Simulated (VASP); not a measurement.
# CaF2 (I4/mmm) in VASP: single point with HSE06

Aim: the single point of CaF2 with HSE06.

Program: VASP 6.6.1. These are calculated values, not measurements. Logs are shortened: lines on timing, memory, paths and dates and some standing lists are left out, and cuts for length are marked.

## Step 1: The cell of the first run

It takes space group I4/mmm (No. 139, tetragonal). The conventional cell has a = 3.846 Å, b = 3.846 Å, c = 5.485 Å, α = 90.00°, β = 90.00°, γ = 90.00°. Ca (site symmetry 4/mmm) has 8 F at 2.36 Å within 3.1 Å. F (site symmetry -4m2) has 4 Ca at 2.36 Å and 6 F at 2.72 to 2.74 Å within 3.1 Å.

## Step 2: Single point, HSE06 (uniaxial x strain +0.9%)

File POSCAR:

```
CaF2
1.0
    0.0000000000      2.7195928860      2.7195928860
    2.7427094255      0.0000000000      2.7195928860
    2.7427094255      2.7195928860      0.0000000000
Ca F
1 2
Direct
    0.0000000000      0.0000000000      0.0000000000
    0.2500000000      0.2500000000      0.2500000000
    0.7500000000      0.7500000000      0.7500000000
```

File INCAR.step1:

```
SYSTEM = CaF2
PREC = Accurate
ENCUT = 520
EDIFF = 1E-5
ISMEAR = 0
SIGMA = 0.01
LREAL = .False.
LASPH = .True.
NELM = 120
ALGO = Normal
ISIF = 2
LWAVE = .True.
LCHARG = .False.
GGA = PE
NBANDS = 19
GGA_COMPAT = .False.
KPAR = 4
```

File INCAR.step2:

```
SYSTEM = CaF2
PREC = Accurate
ENCUT = 520
EDIFF = 1E-6
ISMEAR = 0
SIGMA = 0.01
LREAL = .False.
LASPH = .True.
NELM = 120
ALGO = Normal
ISIF = 2
LWAVE = .False.
LCHARG = .False.
GGA = PE
LHFCALC = .True.
HFSCREEN = 0.2079
PRECFOCK = Normal
ISTART = 1
NBANDS = 19
GGA_COMPAT = .False.
KPAR = 4
```

File KPOINTS:

```
regular mesh
0
Gamma
  6 6 6
  0 0 0
```

Potentials or basis: VASP PAW PBE potentials, release 64 (Ca_sv, F).

Run with:

```
$ cat potpaw_PBE.64/Ca_sv/POTCAR potpaw_PBE.64/F/POTCAR > POTCAR
$ cp INCAR.step1 INCAR
$ mpirun -np 4 vasp_std > vasp.out
$ cp INCAR.step2 INCAR
$ mpirun -np 4 vasp_std > vasp.out
```

OUTCAR:

```text
SYSTEM = CaF2
   PREC = Accurate
   ENCUT = 520
   EDIFF = 1E-6
   ISMEAR = 0
   LREAL = .False.
   LASPH = .True.
   NELM = 120
   ISIF = 2
   GGA = PE
   LHFCALC = .True.
   HFSCREEN = 0.2079
   PRECFOCK = Normal
   ISTART = 1

 ion  position               nearest neighbor table
   1  0.000  0.000  0.000-   3 2.36   2 2.36   3 2.36   2 2.36   3 2.36   2 2.36   2 2.36   3 2.36

   2  0.250  0.250  0.250-   1 2.36   1 2.36   1 2.36   1 2.36
   3  0.750  0.750  0.750-   1 2.36   1 2.36   1 2.36   1 2.36

  LATTYP: Found a body centered tetragonal cell.
 ALAT       =     3.8460851435
 C/A-ratio  =     1.4262343776

  Lattice vectors:

 A1 = (   2.7427094255,   0.0000000000,   2.7195928860)
 A2 = (   2.7427094255,   0.0000000000,  -2.7195928860)
 A3 = (  -2.7427094255,   2.7195928860,   0.0000000000)

Analysis of symmetry for initial positions (statically):
=====================================================================
 Subroutine PRICEL returns:
 Original cell was already a primitive cell.

 Routine SETGRP: Setting up the symmetry group for a
 body centered tetragonal supercell.

 Subroutine GETGRP returns: Found 16 space group operations
 (whereof 16 operations were pure point group operations)
 out of a pool of 16 trial point group operations.

The static configuration has the point symmetry D_4h.

Analysis of symmetry for dynamics (positions and initial velocities):
=====================================================================
 Subroutine PRICEL returns:
 Original cell was already a primitive cell.

 Routine SETGRP: Setting up the symmetry group for a
 body centered tetragonal supercell.

 Subroutine GETGRP returns: Found 16 space group operations
 (whereof 16 operations were pure point group operations)
 out of a pool of 16 trial point group operations.

The dynamic configuration has the point symmetry D_4h.

 Subroutine INISYM returns: Found 16 space group operations
 (whereof 16 operations are pure point group operations),
 and found     1 'primitive' translations

----------------------------------------------------------------------------------------

                                     Primitive cell

  volume of cell :      40.5712

  direct lattice vectors                    reciprocal lattice vectors
     0.000000000  2.719592886  2.719592886    -0.182301485  0.183851047  0.183851047
     2.742709426  0.000000000  2.719592886     0.182301485 -0.183851047  0.183851047
     2.742709426  2.719592886  0.000000000     0.182301485  0.183851047 -0.183851047

  length of vectors
     3.846085144  3.862465593  3.862465593     0.317547235  0.317547235  0.317547235

  position of ions in fractional coordinates (direct lattice)
     0.000000000  0.000000000  0.000000000
     0.250000000  0.250000000  0.250000000
     0.750000000  0.750000000  0.750000000

  ion indices of the primitive-cell ions
   primitive index   ion index
                 1           1
                 2           2
                 3           3

----------------------------------------------------------------------------------------

 KPOINTS: regular mesh

Automatic generation of k-mesh.
 Grid dimensions read from file:
 generate k-points for:    6    6    6

 Generating k-lattice:

  Cartesian coordinates                     Fractional coordinates (reciprocal lattice)
    -0.030383581  0.030641841  0.030641841     0.166666667  0.000000000  0.000000000
     0.030383581 -0.030641841  0.030641841     0.000000000  0.166666667  0.000000000
     0.030383581  0.030641841 -0.030641841     0.000000000  0.000000000  0.166666667

  Length of vectors
     0.052924539  0.052924539  0.052924539

  Shift w.r.t. Gamma in fractional coordinates (k-lattice)
     0.000000000  0.000000000  0.000000000

 Subroutine IBZKPT returns following result:
 ===========================================

 Found     30 irreducible k-points:

 Following reciprocal coordinates:
            Coordinates               Weight
  0.000000  0.000000  0.000000      1.000000
  0.166667 -0.000000 -0.000000      8.000000
  0.333333 -0.000000 -0.000000      8.000000
  0.500000  0.000000  0.000000      4.000000
  0.166667  0.166667  0.000000      4.000000
  0.333333  0.166667 -0.000000     16.000000
[... 16 lines left out ...]
 -0.333333  0.500000  0.166667      4.000000
  0.333333 -0.333333  0.166667      8.000000
 [... further k-points ...]
   k-points           NKPTS =     30   k-points in BZ     NKDIM =    216   number of bands    NBANDS=     19
   number of dos      NEDOS =    301   number of ions     NIONS =      3
   total plane-waves  NPLWV =  27000
   dimension x,y,z NGX =    30 NGY =   30 NGZ =   30
   dimension x,y,z NGXF=    60 NGYF=   60 NGZF=   60
   ions per type =               1   2
   NGX,Y,Z   is equivalent  to a cutoff of  12.97, 12.91, 12.91 a.u.
   NGXF,Y,Z  is equivalent  to a cutoff of  25.93, 25.82, 25.82 a.u.
 SYSTEM =  CaF2
   PREC   = accura    normal or accurate (medium, high low for compatibility)
   ISTART =      1    job   : 0-new  1-cont  2-samecut
   ICHARG =      0    charge: 1-file 2-atom 10-const
   ISPIN  =      1    spin polarized calculation?
   LNONCOLLINEAR =      F non collinear calculations
   LSORBIT =      F    spin-orbit coupling
   LASPH  =      T    aspherical Exc in radial PAW
   ENCUT  =  520.0 eV  38.22 Ry    6.18 a.u.   7.15  7.18  7.18*2*pi/ulx,y,z
   NELM   =    120;   NELMIN=  2; NELMDL=  0     # of ELM steps
   EDIFF  = 0.1E-05   stopping-criterion for ELM
   LREAL  =      F    real-space projection
   EDIFFG = 0.1E-04   stopping-criterion for IOM
   NSW    =      0    number of steps for IOM
   IBRION =     -1    ionic relax: 0-MD 1-quasi-New 2-CG
   NFREE  =      0    steps in history (QN), initial steepest desc. (CG)
   ISIF   =      2    stress and relaxation
   ISYM   =      3    0-nonsym 1-usesym 2-fastsym
   POTIM  = 0.5000    time-step for ionic-motion
   TEBEG  =    0.0;   TEEND  =   0.0 temperature during run
   PSTRESS=    0.0 pullay stress
   NELECT =      24.0000    total number of electrons
   NUPDOWN=      -1.0000    fix difference up-down
   EMIN   =  10.00;   EMAX   =-10.00  energy-range for DOS
   EFERMI =   0.00;   METHOD = LEGACY
   ISMEAR =     0;   SIGMA  =   0.01  broadening in eV -4-tet -1-fermi 0-gaus
   EFERMI_NEDOS =   21; number of points for ismear=-14 and -15
   IALGO  =     38    algorithm
   IMIX   =      1    mixing-type and parameters
     AMIX     =   0.40;   BMIX     =  1.00
     AMIX_MAG =   1.60;   BMIX_MAG =  1.00
  volume/ion in A,a.u.               =      13.52        91.26
  Fermi-wavevector in a.u.,A,eV,Ry     =   1.374272  2.596998 25.696285  1.888624
  Thomas-Fermi vector in A             =   2.499714
   LORBIT       =      0    0 simple, 1 ext, 2 COOP (PROOUT), +10 PAW based schemes
   GGA     = PE    functional components
   LHFCALC =     T    Hartree Fock is set to
   PRECFOCK=normal    Normal, Fast or Accurate (Low or Medium for compatibility)
   ENCUT4O =  -1.0   cutoff for four orbital integrals eV
   NKREDX  =     1    reduce k-point grid by
   NKREDY  =     1    reduce k-point grid by
   NKREDZ  =     1    reduce k-point grid by
   AEXX    =    0.2500 exact exchange contribution
   HFSCREEN=    0.2079 screening length (either q_TF or 0.3 A-1)
   HFSCREENC=   0.2079 screening length for correlation (either q_TF or 0.3 A-1)
   ENCUTFOCK=  -1.0 apply spherical cutoff to Coloumb kernel
   IVDW    =     0    specifies the selected vdW correction
   LEPSILON=     F    determine dielectric tensor
   LRPA    =     F    only Hartree local field effects (RPA)
 non-spin polarized calculation
 Gauss-broadening in eV      SIGMA  =   0.01
  energy-cutoff  :      520.00
  volume of cell :       40.57
 maximum number of plane-waves:      1109
 NGX is ok and might be reduce to    30

 number of electron      23.9999986 magnetization

 Free energy of the ion-electron system (eV)
  ---------------------------------------------------
  ext. energy  EPLUGINS =         0.00000000
  ---------------------------------------------------
  free energy    TOTEN  =       -20.59617783 eV

  energy without entropy =      -20.59617783  energy(sigma->0) =      -20.59617783

 E-fermi :  -2.4389     XC(G=0):  -7.9173

 val. band max:       -2.5344206368   @ k =   0.5000   0.5000   0.0000
 cond. band min:       6.8132033133   @ k =   0.0000   0.0000   0.0000
 fundamental gap:      9.3476239501
 Fermi energy:        -2.4389150839

 k-point     1 :       0.0000    0.0000    0.0000
  band No.  band energies     occupation
      1     -40.5709      2.00000
      2     -24.0991      2.00000
      3     -23.2921      2.00000
      4     -20.0425      2.00000
      5     -20.0425      2.00000
      6     -20.0399      2.00000
[... 11 lines left out ...]
     18      11.5801      0.00000
     19      16.6128      0.00000

 k-point     2 :       0.1667   -0.0000   -0.0000
  band No.  band energies     occupation
      1     -40.5618      2.00000
      2     -24.1423      2.00000
      3     -23.3652      2.00000
      4     -20.0545      2.00000
      5     -20.0534      2.00000
      6     -19.9445      2.00000
[... 11 lines left out ...]
     18      11.5019      0.00000
     19      15.5247      0.00000

 k-point     3 :       0.3333   -0.0000   -0.0000
  band No.  band energies     occupation
      1     -40.5434      2.00000
      2     -24.1689      2.00000
      3     -23.5791      2.00000
      4     -20.0783      2.00000
      5     -20.0781      2.00000
      6     -19.7328      2.00000
[... 11 lines left out ...]
     18      11.3474      0.00000
     19      14.0366      0.00000

 k-point     4 :       0.5000    0.0000    0.0000
  band No.  band energies     occupation
      1     -40.5342      2.00000
      2     -24.1335      2.00000
      3     -23.7370      2.00000
      4     -20.0906      2.00000
      5     -20.0897      2.00000
      6     -19.6205      2.00000
[... 11 lines left out ...]
     18      11.2711      0.00000
     19      13.7210      0.00000

 k-point     5 :       0.1667    0.1667    0.0000
  band No.  band energies     occupation
      1     -40.5587      2.00000
      2     -24.1644      2.00000
      3     -23.3754      2.00000
      4     -20.0736      2.00000
      5     -20.0697      2.00000
      6     -19.8918      2.00000
[... 11 lines left out ...]
     18      11.4636      0.00000
     19      16.2218      0.00000
[... 334 lines left out ...]
      2     -24.1915      2.00000
      3     -23.7089      2.00000
      4     -20.1235      2.00000
      5     -19.9746      2.00000
      6     -19.6801      2.00000
[... 11 lines left out ...]
     18      12.0462      0.00000
     19      15.2460      0.00000

 k-point    22 :       0.3333    0.5000    0.1667
  band No.  band energies     occupation
      1     -40.5311      2.00000
      2     -24.1795      2.00000
      3     -23.7179      2.00000
      4     -20.1203      2.00000
      5     -19.9780      2.00000
      6     -19.6892      2.00000
[... 11 lines left out ...]
     18      12.0557      0.00000
     19      15.2502      0.00000

 k-point    23 :      -0.3333    0.5000    0.1667
  band No.  band energies     occupation
      1     -40.5221      2.00000
      2     -24.1759      2.00000
      3     -23.8308      2.00000
      4     -20.1666      2.00000
      5     -19.9451      2.00000
      6     -19.5956      2.00000
[... 11 lines left out ...]
     18      14.5430      0.00000
     19      14.5758      0.00000

 k-point    24 :       0.3333   -0.3333    0.1667
  band No.  band energies     occupation
      1     -40.5250      2.00000
      2     -24.0422      2.00000
      3     -23.9457      2.00000
      4     -20.1368      2.00000
      5     -19.8447      2.00000
      6     -19.7367      2.00000
[... 11 lines left out ...]
     18      13.2554      0.00000
     19      14.5686      0.00000

 [... further k-points ...]

------------------------ aborting loop because EDIFF is reached ----------------------------------------

  FORCE on cell =-STRESS in cart. coord.  units (eV):
  Direction    XX          YY          ZZ          XY          YZ          ZX
  --------------------------------------------------------------------------------------
  -------------------------------------------------------------------------------------
  Total        0.0949932      0.3549583      0.3549583     -0.0000000      0.0000000      0.0000000
  in kB        3.7513319     14.0174929     14.0174929     -0.0000000      0.0000000      0.0000000
  external PRESSURE =      10.5954392 kB  Pullay stress =       0.0000000 kB

 VOLUME and BASIS-vectors are now :
 -----------------------------------------------------------------------------
  energy-cutoff  :      520.00
  volume of cell :       40.57
      direct lattice vectors                 reciprocal lattice vectors
     0.000000000  2.719592886  2.719592886    -0.182301485  0.183851047  0.183851047
     2.742709426  0.000000000  2.719592886     0.182301485 -0.183851047  0.183851047
     2.742709426  2.719592886  0.000000000     0.182301485  0.183851047 -0.183851047

 POSITION                                       TOTAL-FORCE (eV/Angst)
 -----------------------------------------------------------------------------------
      0.00000      0.00000      0.00000         0.000000     -0.000000      0.000000
      1.37135      1.35980      1.35980        -0.000000      0.000000      0.000000
      4.11406      4.07939      4.07939         0.000000     -0.000000     -0.000000
 -----------------------------------------------------------------------------------
    total drift:                               -0.000000     -0.000000      0.000000

  FREE ENERGIE OF THE ION-ELECTRON SYSTEM (eV)
  ---------------------------------------------------
  free  energy   TOTEN  =       -20.5961778274 eV

  energy  without entropy=      -20.5961778274  energy(sigma->0) =      -20.59617783
```

Wall time 50 min (4 MPI ranks of Intel Xeon Platinum 8375C at 2.90GHz (Ice Lake), shared host); peak memory 0.29 GiB.

Results:

```
Free energy            : -20.5962 eV
Pressure               : 1.1 GPa
Band gap on the k mesh : 9.35 eV (least direct gap 9.61 eV)
```

Caveat: the cell differs from its parent crystal (uniaxial x strain +0.9%); the PAW data sets were made with another functional, which shifts forces and pressure a little. A k mesh can miss the band edges.
